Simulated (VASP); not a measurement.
Input of a VASP 6.6.1 run:

INCAR

```
PREC = Accurate
ENCUT = 600
EDIFF = 1E-6
ISMEAR = 0
SIGMA = 0.2
LREAL = F
LASPH = T
NELM = 120
ALGO = Normal
ISIF = 2
LWAVE = F
LCHARG = T
GGA = PE
LELF = T
LVHAR = T
NBANDS = 19
GGA_COMPAT = F
```

KPOINTS

```
Automatic mesh
0
Gamma
  4 4 4
```

File POSCAR:

```
Mg2O
1.0
    3.0633270033      1.7686126682      5.7938579155
   -3.0633270033      1.7686126682      5.7938579155
    0.0000000000     -3.5372253417      5.7938579138
Mg O
4 2
Direct
    0.0000000000      0.0000000000      0.5000000000
    0.5000000000      0.0000000000      0.0000000000
    0.0000000000      0.5000000000      0.0000000000
    0.0000000000      0.0000000000      0.0000000000
    0.7929982628      0.7929982628      0.7929982628
    0.2070017372      0.2070017372      0.2070017372
```

Potentials or basis: VASP PAW PBE potentials, release 64 (Mg, O).

Run with:

```sh
$ cat potpaw_PBE.64/Mg/POTCAR potpaw_PBE.64/O/POTCAR > POTCAR
$ mpirun -np 1 vasp_std > vasp.out
```

(1) Predict the band gap on the k mesh.

(2) Estimate the largest force.

(3) Estimate the pressure.

## Answers

(1) zero (bands 10 and 11 overlap by 0.78 eV).

(2) 0.062 eV/Å.

(3) 0.5 GPa.

Caveat: semilocal functionals underestimate gaps, and a narrow one can read as zero.

Cost: the PBE single point behind this (6 atoms in its input) took 2.2 min of wall time on one MPI rank of Intel Xeon (Emerald Rapids). The host was shared, so the time is rough.
